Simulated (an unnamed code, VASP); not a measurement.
One calculation of HfO2, two programs

```xyz
3
Lattice="3.2188 0.0000 0.0000 -1.6094 2.7875 0.0000 0.0000 0.0000 29.0068" Properties=species:S:1:pos:R:3 pbc="T T T"
Hf    0.0000    1.8584    9.0000
O     1.6094    0.9292    9.9652
O     0.0000    0.0000    8.0348
```

Alike in both runs: functional PBEsol; k mesh 12 × 12 × 1; occupations gaussian, width 0.02 eV; no spin polarisation.

The unnamed code relaxed the structure, and its values are those at the end. VASP's run is a single point on that final structure, the one shown.

```csv
,VASP,unnamed code
version,VASP 6.6.1,unnamed code
potentials or method,"VASP PAW PBE potentials, release 64 (Hf_pv, O), cutoff 520 eV","scalar-relativistic, plane waves, PAW"
valence electrons in the cell,22,38
```

The unnamed code gave:

| Property | Result |
| --- | --- |
| gap on the k mesh at the Fermi level (eV) | 4.86 |
| least direct gap on the mesh (eV) | 5.10 |
| rms of the force components (eV/Å) | 0.000 |

Task: Estimate VASP's values.

Result: gap on the k mesh at the Fermi level (eV): 4.88; least direct gap on the mesh (eV): 5.12; rms of the force components (eV/Å): 0.091.

VASP's potentials were made for PBE, not for PBEsol. With one functional, cell and mesh, what is left measures potentials, basis and numerics. VASP's potentials hold 22 valence electrons a cell and the unnamed code's 38, so a difference there can come from the potentials and not from the codes. The unnamed code's warnings: xc potential rough in thin density.

Spin-orbit coupling is off throughout.

Cost of the runs:

|  | unnamed code | VASP |
| --- | --- | --- |
| wall time | 5.5 s | not given |
| run on | 4 threads | 1 core |
| processor | Intel Xeon Platinum 8488C (Sapphire Rapids) | Intel Xeon Platinum 8488C (Sapphire Rapids) |
| launch command | `dft run input.yaml --threads 4 --pin off --max-ram 11264MiB --backend cpu --events-out ev --progress --plain --runs-dir out` | `mpirun -np 1 vasp_std > vasp.out` |

Each run was timed once on a shared host, so it is rough. The unnamed code's time covers its whole relaxation, of 2 steps. The unnamed code was a development build. These times show the scale of the cost.
